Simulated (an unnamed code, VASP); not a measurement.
# Two plane-wave programs on Cu

```
CELL_PARAMETERS angstrom
1.19887 -3.90719 0.00000
1.19887 3.90719 0.00000
0.00000 0.00000 2.43570
ATOMIC_POSITIONS crystal
Cu 0.13375 0.86625 0.20484
Cu 0.86625 0.13375 0.79516
```

Change from the starting cell: mode 4 frozen in at +0.000 Å and mode 5 at -0.110 Å (largest displacements).

Alike in both runs: task single point; functional LDA; k mesh 20 × 20 × 18; occupations gaussian, width 0.15 eV; no spin polarisation.

```csv
,VASP,unnamed code
version,VASP 6.6.1,unnamed code
potentials or method,"VASP PAW LDA potentials, release 64 (Cu)","scalar-relativistic, plane waves, PAW"
plane-wave cutoff (eV),520,520
valence electrons in the cell,22,38
```

|  | VASP | unnamed code | unnamed code less VASP |
| --- | --- | --- | --- |
| gap on the k mesh at the Fermi level (eV) | none | none | - |
| pressure (GPa) | 2.6 | 1.7 | -0.92 |
| traceless stress, the component that is largest in VASP (GPa) | 2.81 | 2.73 | -0.079 |
| rms of the force components (eV/Å) | 0.390 | 0.387 | -0.0031 |

The unnamed code warns that its potentials were made for another functional, while VASP's fit it. LDA's correlation is that of Perdew and Zunger in VASP and of Perdew and Wang (1992) in the unnamed code. Atom by atom the forces differ by 0.005 eV/Å (rms over components). A gap of «none» marks a metal or a gap that the smearing closes. VASP's potentials hold 22 valence electrons a cell and the unnamed code's 38, so a difference there can come from the potentials and not from the codes.

Time and hardware:

|  | VASP | unnamed code |
| --- | --- | --- |
| wall time | not given | 77 s |
| run on | 1 core | 2 threads |
| processor | Intel Xeon Platinum 8488C (Sapphire Rapids) | Arm Neoverse N1 |
| launch command | `mpirun -np 1 vasp_std > vasp.out` | `dft run input.yaml --threads 2 --pin off --max-ram 4096MiB --backend cpu --events-out ev --progress --plain --runs-dir out` |

Each run was timed once on a host shared with other jobs, which can slow it. A time includes anything else that the run computed. The unnamed code was a development build. These times show the scale of the cost.
